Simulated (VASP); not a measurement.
# B16As15 (a cell with a defect) in VASP: notebook

Aim: see how the results for B16As15 (a cell with a defect) move with the level of theory and the settings. Levels: PBE, r2SCAN. Tasks: single point.

All numbers are computed with VASP 6.6.1; they aren't measurements. Logs are shortened: lines on timing, memory, paths and dates and some standing lists are left out, and cuts for length are marked.

### Step 1. The cell of the first run

The cell holds a defect, 31 atoms: a = 8.330 Å, b = 8.330 Å, c = 8.330 Å, α = 109.47°, β = 109.47°, γ = 109.47°.

### Step 2. Single point, PBE, collinear spin

File INCAR:

```
PREC = Accurate
ENCUT = 420
EDIFF = 1E-6
ISMEAR = -1
SIGMA = 0.01
LREAL = Auto
LASPH = T
NELM = 200
ALGO = Normal
ISIF = 2
LWAVE = F
LCHARG = F
ISPIN = 2
MAGMOM = 0 0.03 0 0.24 0.02 0.02 0.02 0.02 0.03 0 0.24 0 0 -0.02 -0.02 0 0 0 0 0 0 0 0 0 0 0 0 0 0 0 0
LORBIT = 11
NUPDOWN = 1.0
GGA = PE
NBANDS = 86
GGA_COMPAT = F
```

File KPOINTS:

```
regular mesh
0
Gamma
  1 1 1
```

File POSCAR:

```
B16As15
1.0
   -4.8093417967      4.8093417967     -4.8093417967
    4.8093417967      4.8093417967      4.8093417967
    4.8093417967     -4.8093417967     -4.8093417967
B As
16 15
Direct
    0.0011917614     -0.0000705305      0.7522023528
   -0.0012240549      0.2482979139      0.4997059645
    0.0011827327      0.5007913921      0.2513212654
    0.0226288614      0.7688489149      0.0202392454
    0.2497954295      0.0001102947      0.5019053495
    0.2497858162      0.2505216034      0.2515176291
    0.2515068376      0.5009754737      0.0027600576
    0.2515219431      0.7513862850      0.7523925395
    0.5025315447      0.0001700256      0.2515767706
    0.5001325431      0.2502556674      0.0007797186
    0.4788022390      0.4968310281      0.7482191259
    0.5001136119      0.7493890575      0.5016530442
    0.7506566707     -0.0017727389      0.0011891317
    0.7506470219      0.2317399814      0.7507695114
    0.7506250643      0.4993808198      0.4830755289
    0.7506520564      0.7497612350      0.2496000985
   -0.0001132783     -0.0025244353      0.0003317701
    0.0013705430      0.2530074244      0.7515945536
    0.0013681657      0.5002007476      0.5044296447
   -0.0000983118      0.7489267361      0.2488774232
    0.2506405921      0.0002534668      0.7516405866
    0.2494343467      0.2493493232      0.5007603115
    0.2506257615      0.5002410021      0.2516312693
    0.2519067690      0.7505989200      0.0020111927
    0.4999194071      0.0022865981      0.5008331002
    0.4999101005      0.2494264704      0.2536895505
    0.5014444542      0.4996999460     -0.0004023426
    0.5014393962      0.7482153332      0.7511180215
    0.7506254679     -0.0001646665      0.2512388440
    0.7506862252      0.2522698795      0.0015911421
    0.7506727256      0.7501899346      0.5036714561
```

Potentials or basis: VASP PAW PBE potentials, release 64 (B, As).

The run is started by

```
> cat potpaw_PBE.64/B/POTCAR potpaw_PBE.64/As/POTCAR > POTCAR
> mpirun -np 1 vasp_gam > vasp.out
```

OUTCAR:

```text
PREC = Accurate
   ENCUT = 420
   EDIFF = 1E-6
   ISMEAR = -1
   LREAL = Auto
   LASPH = T
   NELM = 200
   ISIF = 2
   ISPIN = 2
   LORBIT = 11
   NUPDOWN = 1.0
   GGA = PE

 ion  position               nearest neighbor table
   1  0.001  1.000  0.752-  17 2.08  21 2.08  31 2.08  18 2.11
   2  0.999  0.248  0.500-  29 2.07  18 2.08  19 2.08  22 2.08
   3  0.001  0.501  0.251-  20 2.08  23 2.08  30 2.08  19 2.11
   4  0.023  0.769  0.020-  24 2.02  17 2.03  20 2.03
   5  0.250  0.000  0.502-  21 2.08  22 2.08  25 2.08  20 2.09
   6  0.250  0.251  0.252-  23 2.08  22 2.08  26 2.08  17 2.09
   7  0.252  0.501  0.003-  23 2.08  24 2.08  18 2.08  27 2.09
   8  0.252  0.751  0.752-  21 2.08  24 2.08  19 2.08  28 2.09
   9  0.503  0.000  0.252-  29 2.07  25 2.08  26 2.08  24 2.08
  10  0.500  0.250  0.001-  27 2.08  21 2.08  30 2.08  26 2.11
  11  0.479  0.497  0.748-  22 2.02  28 2.03  27 2.03
  12  0.500  0.749  0.502-  28 2.08  23 2.08  31 2.08  25 2.11
  13  0.751  0.998  0.001-  29 2.08  17 2.08  28 2.08  30 2.11
  14  0.751  0.232  0.751-  18 2.03  25 2.03  30 2.04
  15  0.751  0.499  0.483-  19 2.03  26 2.03  31 2.04
  16  0.751  0.750  0.250-  29 2.08  27 2.08  20 2.08  31 2.12
  17  1.000  0.997  0.000-   4 2.03   1 2.08  13 2.08   6 2.09
  18  0.001  0.253  0.752-  14 2.03   2 2.08   7 2.08   1 2.11
  19  0.001  0.500  0.504-  15 2.03   2 2.08   8 2.08   3 2.11
  20  1.000  0.749  0.249-   4 2.03   3 2.08  16 2.08   5 2.09
  21  0.251  0.000  0.752-   5 2.08   8 2.08   1 2.08  10 2.08
[... 8 lines left out ...]
  30  0.751  0.252  0.002-  14 2.04   3 2.08  10 2.08  13 2.11
  31  0.751  0.750  0.504-  15 2.04   1 2.08  12 2.08  16 2.12

  LATTYP: Found a body centered cubic cell.
 ALAT       =     9.6186835934

  Lattice vectors:

 A1 = (  -4.8093417967,   4.8093417967,  -4.8093417967)
 A2 = (   4.8093417967,   4.8093417967,   4.8093417967)
 A3 = (   4.8093417967,  -4.8093417967,  -4.8093417967)

Analysis of symmetry for initial positions (statically):
=====================================================================
 Subroutine PRICEL returns:
 Original cell was already a primitive cell.

 Routine SETGRP: Setting up the symmetry group for a
 body centered cubic supercell.

 Subroutine GETGRP returns: Found  1 space group operations
 (whereof  1 operations were pure point group operations)
 out of a pool of 48 trial point group operations.

The static configuration has the point symmetry C_1 .

Analysis of symmetry for dynamics (positions and initial velocities):
=====================================================================
 Subroutine PRICEL returns:
 Original cell was already a primitive cell.

 Routine SETGRP: Setting up the symmetry group for a
 body centered cubic supercell.

 Subroutine GETGRP returns: Found  1 space group operations
 (whereof  1 operations were pure point group operations)
 out of a pool of 48 trial point group operations.

The dynamic configuration has the point symmetry C_1 .

Analysis of structural, dynamic, and magnetic symmetry:
=====================================================================
 Subroutine PRICEL returns:
 Original cell was already a primitive cell.

 Routine SETGRP: Setting up the symmetry group for a
 body centered cubic supercell.

 Subroutine GETGRP returns: Found  1 space group operations
 (whereof  1 operations were pure point group operations)
 out of a pool of 48 trial point group operations.

The overall configuration has the point symmetry C_1 .

 Subroutine INISYM returns: Found  1 space group operations
 (whereof  1 operations are pure point group operations),
 and found     1 'primitive' translations

----------------------------------------------------------------------------------------

                                     Primitive cell

  volume of cell :     444.9558

  direct lattice vectors                    reciprocal lattice vectors
    -4.809341797  4.809341797 -4.809341797     0.000000000  0.103964330 -0.103964330
     4.809341797  4.809341797  4.809341797     0.103964330  0.103964330  0.000000000
     4.809341797 -4.809341797 -4.809341797     0.103964330  0.000000000 -0.103964330

[... 94 lines left out ...]
 Found      1 irreducible k-points:

 Following reciprocal coordinates:
            Coordinates               Weight
  0.000000  0.000000  0.000000      1.000000
   k-points           NKPTS =      1   k-points in BZ     NKDIM =      1   number of bands    NBANDS=     86
   number of dos      NEDOS =    301   number of ions     NIONS =     31
   total plane-waves  NPLWV = 175616
   dimension x,y,z NGX =    56 NGY =   56 NGZ =   56
   dimension x,y,z NGXF=   112 NGYF=  112 NGZF=  112
   ions per type =              16  15
   NGX,Y,Z   is equivalent  to a cutoff of  11.18, 11.18, 11.18 a.u.
   NGXF,Y,Z  is equivalent  to a cutoff of  22.35, 22.35, 22.35 a.u.
 SYSTEM =  unknown system
   PREC   = accura    normal or accurate (medium, high low for compatibility)
   ISTART =      0    job   : 0-new  1-cont  2-samecut
   ICHARG =      2    charge: 1-file 2-atom 10-const
   ISPIN  =      2    spin polarized calculation?
   LNONCOLLINEAR =      F non collinear calculations
   LSORBIT =      F    spin-orbit coupling
   LASPH  =      T    aspherical Exc in radial PAW
   ENCUT  =  420.0 eV  30.87 Ry    5.56 a.u.  13.92 13.92 13.92*2*pi/ulx,y,z
   NELM   =    200;   NELMIN=  2; NELMDL= -5     # of ELM steps
   EDIFF  = 0.1E-05   stopping-criterion for ELM
   LREAL  =      T    real-space projection
   EDIFFG = 0.1E-04   stopping-criterion for IOM
   NSW    =      0    number of steps for IOM
[... 5 lines left out ...]
   TEBEG  =    0.0;   TEEND  =   0.0 temperature during run
   PSTRESS=    0.0 pullay stress
   NELECT =     123.0000    total number of electrons
   NUPDOWN=       1.0000    fix difference up-down
   EMIN   =  10.00;   EMAX   =-10.00  energy-range for DOS
   EFERMI =   0.00;   METHOD = LEGACY
   ISMEAR =    -1;   SIGMA  =   0.01  broadening in eV -4-tet -1-fermi 0-gaus
   EFERMI_NEDOS =   21; number of points for ismear=-14 and -15
   IALGO  =     38    algorithm
   IMIX   =      4    mixing-type and parameters
     AMIX     =   0.40;   BMIX     =  1.00
     AMIX_MAG =   1.60;   BMIX_MAG =  1.00
  volume/ion in A,a.u.               =      14.35        96.86
  Fermi-wavevector in a.u.,A,eV,Ry     =   1.066443  2.015285 15.473909  1.137300
  Thomas-Fermi vector in A             =   2.202027
   LORBIT       =     11    0 simple, 1 ext, 2 COOP (PROOUT), +10 PAW based schemes
   GGA     = PE    functional components
   LHFCALC =     F    Hartree Fock is set to
   AEXX    =    0.0000 exact exchange contribution
   IVDW    =     0    specifies the selected vdW correction
   LEPSILON=     F    determine dielectric tensor
   LRPA    =     F    only Hartree local field effects (RPA)
 spin polarized calculation
  energy-cutoff  :      420.00
  volume of cell :      444.96
 maximum number of plane-waves:      4343
 NGX is ok and might be reduce to    54
   NGX = 27   NGY = 27   NGZ = 27

 number of electron     122.9999999 magnetization       1.0000466

 Free energy of the ion-electron system (eV)
  ---------------------------------------------------
  ext. energy  EPLUGINS =         0.00000000
  ---------------------------------------------------
  free energy    TOTEN  =      -169.22487182 eV

  energy without entropy =     -169.22474056  energy(sigma->0) =     -169.22480619

 E-fermi :   5.2358     XC(G=0): -10.2671

 val. band max:        6.6652511664   @ k =   0.0000   0.0000   0.0000
 cond. band min:       6.7688676900   @ k =   0.0000   0.0000   0.0000
 fundamental gap:      0.1036165236
 Fermi energy:         6.7364578082

 spin component 1

 k-point     1 :       0.0000    0.0000    0.0000
  band No.  band energies     occupation
      1      -9.7182      1.00000
      2      -7.4262      1.00000
      3      -7.4121      1.00000
      4      -7.4110      1.00000
      5      -7.3905      1.00000
      6      -7.3897      1.00000
[... 65 lines left out ...]
     72       8.7741      0.00000
     73       8.7760      0.00000
 Fermi energy:         5.2357856529

 spin component 2

 k-point     1 :       0.0000    0.0000    0.0000
  band No.  band energies     occupation
      1      -9.7017      1.00000
      2      -7.4117      1.00000
      3      -7.4037      1.00000
      4      -7.3947      1.00000
      5      -7.3872      1.00000
      6      -7.3732      1.00000
[... 65 lines left out ...]
     72       8.7954      0.00000
     73       8.8274      0.00000
 [bands above 73 left out]

------------------------ aborting loop because EDIFF is reached ----------------------------------------

  FORCE on cell =-STRESS in cart. coord.  units (eV):
  Direction    XX          YY          ZZ          XY          YZ          ZX
  --------------------------------------------------------------------------------------
  -------------------------------------------------------------------------------------
  Total        0.3995735      2.2620018      2.2694904     -0.0129240     -3.2189523     -0.0113776
  in kB        1.4387665      8.1449159      8.1718806     -0.0465361    -11.5906610     -0.0409679
  external PRESSURE =       5.9185210 kB  Pullay stress =       0.0000000 kB

 VOLUME and BASIS-vectors are now :
 -----------------------------------------------------------------------------
  energy-cutoff  :      420.00
  volume of cell :      444.96
      direct lattice vectors                 reciprocal lattice vectors
    -4.809341797  4.809341797 -4.809341797     0.000000000  0.103964330 -0.103964330
     4.809341797  4.809341797  4.809341797     0.103964330  0.103964330  0.000000000
     4.809341797 -4.809341797 -4.809341797     0.103964330  0.000000000 -0.103964330

 POSITION                                       TOTAL-FORCE (eV/Angst)
 -----------------------------------------------------------------------------------
      8.42087      1.19714      1.18567         0.012344     -0.121937      0.077524
     -1.20605      3.59435     -6.01256         0.029394      0.004510     -0.002757
      3.61148      1.20548      1.19410         0.013655     -0.075596      0.122271
      3.68616      3.70915      3.49149        -0.104592     -0.034287      0.033186
      1.21301     -1.21195     -3.61466        -0.058249      0.175063     -0.034881
      1.21317      1.19652     -1.20610        -0.059327      0.036124     -0.174230
[... 23 lines left out ...]
     -2.38940      4.81591     -2.40471         0.218421      0.069105      0.079386
      2.42001      4.79583     -2.42465         0.208971     -0.072468     -0.065097
 -----------------------------------------------------------------------------------
    total drift:                                0.004892     -0.003302     -0.033238

  FREE ENERGIE OF THE ION-ELECTRON SYSTEM (eV)
  ---------------------------------------------------
  free  energy   TOTEN  =      -169.2248718201 eV

  energy  without entropy=     -169.2247405564  energy(sigma->0) =     -169.22480619

 total charge

# of ion       s       p       d       tot
------------------------------------------
    1        0.645   1.165   0.000   1.810
    2        0.642   1.186   0.000   1.828
    3        0.645   1.165   0.000   1.810
    4        0.665   1.119   0.000   1.784
    5        0.645   1.173   0.000   1.817
    6        0.645   1.172   0.000   1.817
[... 23 lines left out ...]
   30        1.162   1.658   0.085   2.905
   31        1.162   1.658   0.085   2.905
--------------------------------------------------
tot         27.859  43.369   1.312  72.540

 magnetization (x)

# of ion       s       p       d       tot
------------------------------------------
    1        0.001   0.002   0.000   0.003
    2        0.003   0.028   0.000   0.031
    3        0.001   0.002   0.000   0.003
    4        0.032   0.196   0.000   0.228
    5        0.004   0.014   0.000   0.018
    6        0.004   0.014   0.000   0.018
[... 23 lines left out ...]
   30        0.000   0.001  -0.001  -0.000
   31        0.000   0.001  -0.001  -0.000
--------------------------------------------------
tot          0.071   0.433   0.046   0.549
```

It took 3.7 min on 1 thread of Intel Xeon (Emerald Rapids), shared host; peak memory 0.53 GiB.

Results:

```
Free energy                                           : -169.2249 eV
Pressure                                              : 0.6 GPa
Largest force                                         : 0.278 eV/Å
Net moment                                            : 1.00 μB per cell
Site moments                                          : B +0.00, +0.03, +0.23, +0.02, -0.02 (each value once); As -0.01, +0.00, -0.00 (each value once) μB
Valence electrons inside the program's atomic spheres : B 1.81, 1.83, 1.78, 1.82, 1.75 (each value once); As 2.91, 2.92, 2.90 (each value once)
```

Forces on the atoms (eV/Å):
```
B    0.012 -0.122  0.078
B    0.029  0.005 -0.003
B    0.014 -0.076  0.122
B   -0.105 -0.034  0.033
B   -0.058  0.175 -0.035
B   -0.059  0.036 -0.174
B   -0.060 -0.036  0.175
B   -0.059 -0.176  0.038
B    0.028 -0.005  0.006
B    0.015  0.122 -0.075
B   -0.102  0.035 -0.035
B    0.013  0.076 -0.122
B   -0.259  0.071  0.073
B   -0.121 -0.034 -0.032
B   -0.122  0.032  0.032
B   -0.256 -0.071 -0.071
As  -0.053 -0.093  0.198
As   0.150  0.060  0.098
As   0.147 -0.093 -0.058
As  -0.065 -0.193  0.097
As   0.035 -0.003 -0.012
As  -0.022  0.005 -0.015
As   0.036 -0.001 -0.012
As  -0.028 -0.016  0.012
As   0.157  0.095  0.055
As   0.152 -0.051 -0.087
As  -0.060  0.095 -0.198
As  -0.050  0.198 -0.086
As   0.264  0.002 -0.015
As   0.218  0.069  0.079
As   0.209 -0.072 -0.065
```

Caveat: the k points lie up to 0.92 Å⁻¹ apart, too coarse for converged energies, forces and pressures; the total moment is fixed, so each spin has its own Fermi level and the state may be an excited one.

(Continued in part 2 of 3.)
